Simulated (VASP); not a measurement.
# CsRb (Cmmm) in VASP: single point with LDA

Aim: the single point of CsRb with LDA.

Everything below comes from runs of VASP 6.6.1. Logs are shortened: lines on timing, memory, paths and dates and some standing lists are left out, and cuts for length are marked.

## (1) The cell of the first run

The structure is orthorhombic, space group Cmmm (No. 65). The conventional cell has a = 6.076 Å, b = 8.506 Å, c = 8.390 Å, α = 90.00°, β = 90.00°, γ = 90.00°.

## (2) Single point, LDA

File INCAR:

```
SYSTEM = CsRb
PREC = Accurate
ENCUT = 500
EDIFF = 1E-6
ISMEAR = -1
SIGMA = 0.1
LREAL = .FALSE.
LASPH = .TRUE.
NELM = 120
ALGO = Normal
ISIF = 2
LWAVE = .FALSE.
LCHARG = .TRUE.
LELF = .TRUE.
LVHAR = .TRUE.
NBANDS = 16
GGA_COMPAT = .FALSE.
```

File KPOINTS:

```
Automatic mesh
0
G
  6 6 4
  0 0 0
```

File POSCAR:

```
CsRb
1.0
    3.0378640000     -4.2531530000      0.0000000000
    3.0378640000      4.2531530000      0.0000000000
    0.0000000000      0.0000000000      8.3899400000
Cs Rb
1 1
Direct
    0.0000000000      0.0000000000      0.0000000000
    0.5000000000      0.5000000000      0.5000000000
```

Potentials or basis: VASP PAW LDA potentials, release 64 (Cs_sv, Rb_sv).

Run with:

```sh
$ cat potpaw_LDA.64/Cs_sv/POTCAR potpaw_LDA.64/Rb_sv/POTCAR > POTCAR
$ mpirun -np 1 vasp_std > vasp.out
```

OUTCAR:

```text
SYSTEM = CsRb
   PREC = Accurate
   ENCUT = 500
   EDIFF = 1E-6
   ISMEAR = -1
   LREAL = .FALSE.
   LASPH = .TRUE.
   NELM = 120
   ISIF = 2

 ion  position               nearest neighbor table
   1  0.000  0.000  0.000-
   2  0.500  0.500  0.500-

  LATTYP: Found a base centered orthorhombic cell.
 ALAT       =     6.0757280000
 B/A-ratio  =     1.4000472042
 C/A-ratio  =     1.3808946023

  Lattice vectors:

 A1 = (   3.0378640000,  -4.2531530000,   0.0000000000)
 A2 = (   3.0378640000,   4.2531530000,   0.0000000000)
 A3 = (   0.0000000000,   0.0000000000,   8.3899400000)

Analysis of symmetry for initial positions (statically):
=====================================================================
 Subroutine PRICEL returns:
 Original cell was already a primitive cell.

 Routine SETGRP: Setting up the symmetry group for a
 base centered orthorhombic supercell.

 Subroutine GETGRP returns: Found  8 space group operations
 (whereof  8 operations were pure point group operations)
 out of a pool of  8 trial point group operations.

The static configuration has the point symmetry D_2h.

Analysis of symmetry for dynamics (positions and initial velocities):
=====================================================================
 Subroutine PRICEL returns:
 Original cell was already a primitive cell.

 Routine SETGRP: Setting up the symmetry group for a
 base centered orthorhombic supercell.

 Subroutine GETGRP returns: Found  8 space group operations
 (whereof  8 operations were pure point group operations)
 out of a pool of  8 trial point group operations.

The dynamic configuration has the point symmetry D_2h.

 Subroutine INISYM returns: Found  8 space group operations
 (whereof  8 operations are pure point group operations),
 and found     1 'primitive' translations

----------------------------------------------------------------------------------------

                                     Primitive cell

  volume of cell :     216.8044

  direct lattice vectors                    reciprocal lattice vectors
     3.037864000 -4.253153000  0.000000000     0.164589330 -0.117559843  0.000000000
     3.037864000  4.253153000  0.000000000     0.164589330  0.117559843  0.000000000
     0.000000000  0.000000000  8.389940000     0.000000000  0.000000000  0.119190364

  length of vectors
     5.226655539  5.226655539  8.389940000     0.202262118  0.202262118  0.119190364

  position of ions in fractional coordinates (direct lattice)
     0.000000000  0.000000000  0.000000000
     0.500000000  0.500000000  0.500000000

  ion indices of the primitive-cell ions
   primitive index   ion index
                 1           1
                 2           2

----------------------------------------------------------------------------------------

 KPOINTS: Automatic mesh

Automatic generation of k-mesh.
 Grid dimensions read from file:
 generate k-points for:    6    6    4

 Generating k-lattice:

  Cartesian coordinates                     Fractional coordinates (reciprocal lattice)
     0.027431555 -0.019593307  0.000000000     0.166666667  0.000000000  0.000000000
     0.027431555  0.019593307  0.000000000     0.000000000  0.166666667  0.000000000
     0.000000000  0.000000000  0.029797591     0.000000000  0.000000000  0.250000000

  Length of vectors
     0.033710353  0.033710353  0.029797591

  Shift w.r.t. Gamma in fractional coordinates (k-lattice)
     0.000000000  0.000000000  0.000000000

 Subroutine IBZKPT returns following result:
 ===========================================

 Found     39 irreducible k-points:

 Following reciprocal coordinates:
            Coordinates               Weight
  0.000000  0.000000  0.000000      1.000000
  0.166667 -0.000000  0.000000      4.000000
  0.333333  0.000000  0.000000      4.000000
  0.500000  0.000000  0.000000      2.000000
  0.166667  0.166667  0.000000      2.000000
  0.333333  0.166667  0.000000      4.000000
[... 16 lines left out ...]
  0.333333  0.333333  0.250000      4.000000
  0.500000  0.333333  0.250000      8.000000
 [... further k-points ...]
   k-points           NKPTS =     39   k-points in BZ     NKDIM =     39   number of bands    NBANDS=     16
   number of dos      NEDOS =    301   number of ions     NIONS =      2
   total plane-waves  NPLWV = 102400
   dimension x,y,z NGX =    40 NGY =   40 NGZ =   64
   dimension x,y,z NGXF=    80 NGYF=   80 NGZF=  128
   ions per type =               1   1
   NGX,Y,Z   is equivalent  to a cutoff of  12.72, 12.72, 12.68 a.u.
   NGXF,Y,Z  is equivalent  to a cutoff of  25.45, 25.45, 25.36 a.u.
 SYSTEM =  CsRb
   PREC   = accura    normal or accurate (medium, high low for compatibility)
   ISTART =      0    job   : 0-new  1-cont  2-samecut
   ICHARG =      2    charge: 1-file 2-atom 10-const
   ISPIN  =      1    spin polarized calculation?
   LNONCOLLINEAR =      F non collinear calculations
   LSORBIT =      F    spin-orbit coupling
   LASPH  =      T    aspherical Exc in radial PAW
   ENCUT  =  500.0 eV  36.75 Ry    6.06 a.u.   9.53  9.53 15.30*2*pi/ulx,y,z
   NELM   =    120;   NELMIN=  2; NELMDL= -5     # of ELM steps
   EDIFF  = 0.1E-05   stopping-criterion for ELM
   LREAL  =      F    real-space projection
   EDIFFG = 0.1E-04   stopping-criterion for IOM
   NSW    =      0    number of steps for IOM
   IBRION =     -1    ionic relax: 0-MD 1-quasi-New 2-CG
   NFREE  =      0    steps in history (QN), initial steepest desc. (CG)
   ISIF   =      2    stress and relaxation
   ISYM   =      2    0-nonsym 1-usesym 2-fastsym
   POTIM  = 0.5000    time-step for ionic-motion
   TEBEG  =    0.0;   TEEND  =   0.0 temperature during run
   PSTRESS=    0.0 pullay stress
   NELECT =      18.0000    total number of electrons
   NUPDOWN=      -1.0000    fix difference up-down
   EMIN   =  10.00;   EMAX   =-10.00  energy-range for DOS
   EFERMI =   0.00;   METHOD = LEGACY
   ISMEAR =    -1;   SIGMA  =   0.10  broadening in eV -4-tet -1-fermi 0-gaus
   EFERMI_NEDOS =   21; number of points for ismear=-14 and -15
   IALGO  =     38    algorithm
   IMIX   =      4    mixing-type and parameters
     AMIX     =   0.40;   BMIX     =  1.00
     AMIX_MAG =   1.60;   BMIX_MAG =  1.00
  volume/ion in A,a.u.               =     108.40       731.53
  Fermi-wavevector in a.u.,A,eV,Ry     =   0.714183  1.349610  6.939755  0.510058
  Thomas-Fermi vector in A             =   1.802016
   LORBIT       =      0    0 simple, 1 ext, 2 COOP (PROOUT), +10 PAW based schemes
   GGA     = CA    functional components
   LHFCALC =     F    Hartree Fock is set to
   AEXX    =    0.0000 exact exchange contribution
   IVDW    =     0    specifies the selected vdW correction
   LEPSILON=     F    determine dielectric tensor
   LRPA    =     F    only Hartree local field effects (RPA)
 non-spin polarized calculation
  energy-cutoff  :      500.00
  volume of cell :      216.80
 maximum number of plane-waves:      5536
 NGX is ok and might be reduce to    40

 number of electron      17.9999996 magnetization

 Free energy of the ion-electron system (eV)
  ---------------------------------------------------
  ext. energy  EPLUGINS =         0.00000000
  ---------------------------------------------------
  free energy    TOTEN  =        -2.00759980 eV

  energy without entropy =       -1.93092482  energy(sigma->0) =       -1.96926231

 E-fermi :  -0.0651     XC(G=0):  -5.4745

 val. band max:       -0.0696899676   @ k =  -0.3333   0.3333   0.5000
 cond. band min:      -0.0612402233   @ k =   0.5000   0.0000   0.5000
 fundamental gap:      0.0084497443
 Fermi energy:        -0.0650689505

 k-point     1 :       0.0000    0.0000    0.0000
  band No.  band energies     occupation
      1     -28.9060      2.00000
      2     -23.8850      2.00000
      3     -13.0561      2.00000
      4     -13.0325      2.00000
      5     -13.0172      2.00000
      6     -10.6857      2.00000
[... 8 lines left out ...]
     15       3.0690      0.00000
     16       3.2598      0.00000

 k-point     2 :       0.1667   -0.0000    0.0000
  band No.  band energies     occupation
      1     -28.9058      2.00000
      2     -23.8840      2.00000
      3     -13.0549      2.00000
      4     -13.0379      2.00000
      5     -13.0212      2.00000
      6     -10.6826      2.00000
[... 8 lines left out ...]
     15       2.9481      0.00000
     16       3.2655      0.00000

 k-point     3 :       0.3333    0.0000    0.0000
  band No.  band energies     occupation
      1     -28.9053      2.00000
      2     -23.8819      2.00000
      3     -13.0535      2.00000
      4     -13.0526      2.00000
      5     -13.0242      2.00000
      6     -10.7210      2.00000
[... 8 lines left out ...]
     15       3.1973      0.00000
     16       3.2977      0.00000

 k-point     4 :       0.5000    0.0000    0.0000
  band No.  band energies     occupation
      1     -28.9051      2.00000
      2     -23.8808      2.00000
      3     -13.0622      2.00000
      4     -13.0515      2.00000
      5     -13.0248      2.00000
      6     -10.7499      2.00000
[... 8 lines left out ...]
     15       3.2258      0.00000
     16       3.3516      0.00000
[... 324 lines left out ...]
 k-point    22 :      -0.1667    0.1667    0.2500
  band No.  band energies     occupation
      1     -28.9056      2.00000
      2     -23.8831      2.00000
      3     -13.0541      2.00000
      4     -13.0373      2.00000
      5     -13.0282      2.00000
      6     -10.6810      2.00000
[... 8 lines left out ...]
     15       2.8295      0.00000
     16       2.9351      0.00000

 k-point    23 :       0.3333    0.3333    0.2500
  band No.  band energies     occupation
      1     -28.9048      2.00000
      2     -23.8790      2.00000
      3     -13.0518      2.00000
      4     -13.0501      2.00000
      5     -13.0496      2.00000
      6     -10.7234      2.00000
[... 8 lines left out ...]
     15       2.8838      0.00000
     16       2.9384      0.00000

 k-point    24 :       0.5000    0.3333    0.2500
  band No.  band energies     occupation
      1     -28.9046      2.00000
      2     -23.8783      2.00000
      3     -13.0581      2.00000
      4     -13.0495      2.00000
      5     -13.0480      2.00000
      6     -10.7460      2.00000
[... 8 lines left out ...]
     15       2.6758      0.00000
     16       3.1564      0.00000

 [... further k-points ...]

------------------------ aborting loop because EDIFF is reached ----------------------------------------

  FORCE on cell =-STRESS in cart. coord.  units (eV):
  Direction    XX          YY          ZZ          XY          YZ          ZX
  --------------------------------------------------------------------------------------
  -------------------------------------------------------------------------------------
  Total       -0.6010712     -0.6142340     -0.5991506     -0.0000000      0.0000000      0.0000000
  in kB       -4.4418954     -4.5391681     -4.4277019     -0.0000000      0.0000000      0.0000000
  external PRESSURE =      -4.4695885 kB  Pullay stress =       0.0000000 kB

 VOLUME and BASIS-vectors are now :
 -----------------------------------------------------------------------------
  energy-cutoff  :      500.00
  volume of cell :      216.80
      direct lattice vectors                 reciprocal lattice vectors
     3.037864000 -4.253153000  0.000000000     0.164589330 -0.117559843  0.000000000
     3.037864000  4.253153000  0.000000000     0.164589330  0.117559843  0.000000000
     0.000000000  0.000000000  8.389940000     0.000000000  0.000000000  0.119190364

 POSITION                                       TOTAL-FORCE (eV/Angst)
 -----------------------------------------------------------------------------------
      0.00000      0.00000      0.00000        -0.000000      0.000000      0.000000
      3.03786      0.00000      4.19497         0.000000      0.000000      0.000000
 -----------------------------------------------------------------------------------
    total drift:                                0.000000      0.000000     -0.000000

  FREE ENERGIE OF THE ION-ELECTRON SYSTEM (eV)
  ---------------------------------------------------
  free  energy   TOTEN  =        -2.0075998022 eV

  energy  without entropy=       -1.9309248208  energy(sigma->0) =       -1.96926231
```

Run time: 82 s. Hardware: 1 thread of Intel Xeon 8481C, shared host; peak memory 0.32 GiB.

Results:

```yaml
Free_energy: -2.0076 eV
Pressure: -0.4 GPa
Band_gap_on_the_k_mesh: zero (bands 9 and 10 overlap by 1.64 eV)
```

Caveat: spin-orbit coupling is left out, which moves the levels of the heavy elements.
